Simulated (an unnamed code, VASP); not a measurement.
## CsLa3 in VASP and in the unnamed code

```xyz
8
Lattice="7.4541 0.0000 0.0000 -3.7271 6.4554 0.0000 0.0000 0.0000 6.8407" Properties=species:S:1:pos:R:3 pbc="T T T"
Cs    0.0000    0.0000    0.0000
Cs    0.0000    0.0000    3.4203
La   -1.6382    2.8374    1.7102
La    4.1778    0.0000    5.1305
La   -2.0889    3.6181    5.1305
La    3.2763    0.0000    1.7102
La    2.0889    3.6181    1.7102
La    1.6382    2.8374    5.1305
```

Change from the starting cell: species swapped into the RuBr3 type (P6_3/mcm, No. 193).

Alike in both runs: functional PBE; k mesh 6 × 6 × 6; occupations gaussian, width 0.1 eV; no spin polarisation.

The unnamed code relaxed the structure, and its values are those at the end. VASP's run is a single point on that final structure, the one shown.

|  | VASP | unnamed code |
| --- | --- | --- |
| version | VASP 6.6.1 | unnamed code |
| potentials or method | VASP PAW PBE potentials, release 64 (Cs_sv, La) | scalar-relativistic, plane waves, PAW |
| plane-wave cutoff (eV) | 520 | 420 |
| valence electrons in the cell | 84 | 84 |

|  | VASP | unnamed code | unnamed code less VASP |
| --- | --- | --- | --- |
| gap on the k mesh at the Fermi level (eV) | none | none | - |
| pressure (GPa) | 0.1 | 0.0 | -0.07 |
| rms of the force components (eV/Å) | 0.004 | 0.001 | -0.0029 |

A gap of «none» marks a metal or a gap that the smearing closes.

Spin-orbit coupling is off throughout.

Time and hardware:

|  | VASP | unnamed code |
| --- | --- | --- |
| wall time | not given | 255 s |
| run on | 1 core | 1 thread |
| processor | Intel Xeon 6975P-C (Granite Rapids) | Arm Neoverse V1 |
| launch command | `mpirun -np 1 vasp_std > vasp.out` | `dft run input.yaml --threads 1 --pin off --max-ram 2560MiB --backend cpu --events-out ev --progress --plain --runs-dir out` |

Each run was timed once on a shared host, so it is rough. The unnamed code's time covers its whole relaxation, of 5 steps. The unnamed code was a development build. These times show the scale of the cost.
